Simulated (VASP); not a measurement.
A run of VASP 6.6.1 is set up as follows.

The input INCAR:

```
ALGO = Normal
DIPOL = 0.5 0.5 0.341
EDIFF = 1E-6
EDIFFG = -0.02
ENCUT = 520
GGA = PE
IBRION = 2
IDIPOL = 3
ISIF = 2
ISMEAR = 1
LASPH = T
LCHARG = F
LDIPOL = T
LREAL = F
LWAVE = F
NELM = 100
NSW = 80
PREC = Accurate
SIGMA = 0.1
```

KPOINTS

```
k-points
0
Gamma
  15 15 1
```

File POSCAR:

```
W3C4
1.0
    1.4602435473      2.5292160153      0.0000000000
   -2.9204870946      0.0000000000      0.0000000000
    0.0000000000      0.0000000000     29.3328597884
C W
4 3
Selective dynamics
Direct
    0.6666666667      0.3333333333      0.2045487567  F F F
    0.6666666667      0.3333333333      0.2935517191  T T T
    0.6666666667      0.3333333333      0.3884533677  T T T
    0.6666666667      0.3333333333      0.4803453939  T T T
    0.0000000000      0.0000000000      0.2418923462  T T T
    0.0000000000      0.0000000000      0.3410300747  T T T
    0.0000000000      0.0000000000      0.4393195672  T T T
```

Potentials or basis: VASP PAW PBE potentials, release 64 (C, W_sv).

Launch:

```sh
$ cat potpaw_PBE.64/C/POTCAR potpaw_PBE.64/W_sv/POTCAR > POTCAR
$ mpirun -np 1 vasp_std > vasp.out
```

**Question.** What does it give for the band gap on the k mesh?

**Answer.** Zero (bands 29 and 30 overlap by 0.72 eV).

**Question.** Estimate the energy gained by relaxing.

**Answer.** 17.0 meV/atom.

The path:
| step | energy change (eV) | largest force on free atoms (eV/Å) | pressure (GPa) |
| --- | --- | --- | --- |
| 1 | 0.0000 | 2.3607 | 2.79 |
| 2 | 0.0615 | 3.4898 | 4.79 |
| 3 | -0.1104 | 0.3199 | 3.51 |
| 4 | -0.1167 | 0.1325 | 3.69 |
| 5 | -0.1167 | 0.1480 | 3.70 |
| 6 | -0.1184 | 0.0987 | 3.77 |
| 7 | -0.1184 | 0.0841 | 3.76 |
| 8 | -0.1188 | 0.0421 | 3.82 |
| 9 | -0.1188 | 0.0486 | 3.83 |
| 10 | -0.1189 | 0.0388 | 3.84 |
| 11 | -0.1189 | 0.0292 | 3.84 |
| 12 | -0.1190 | 0.0253 | 3.86 |
| 13 | -0.1190 | 0.0697 | 3.89 |
| 14 | -0.1190 | 0.0655 | 3.90 |
| 15 | -0.1191 | 0.0533 | 3.93 |
| 16 | -0.1192 | 0.0275 | 3.97 |
| 17 | -0.1192 | 0.0243 | 4.07 |
| 18 | -0.1193 | 0.0085 | 4.02 |

Caveat: spin-orbit coupling is left out, which moves the levels of the heavy elements.

The PBE relaxation behind this (7 atoms in its input) took 29 min (wall time) on one MPI rank of AMD EPYC 9R45 (Zen 5). The host was shared with other jobs, which can slow a run.
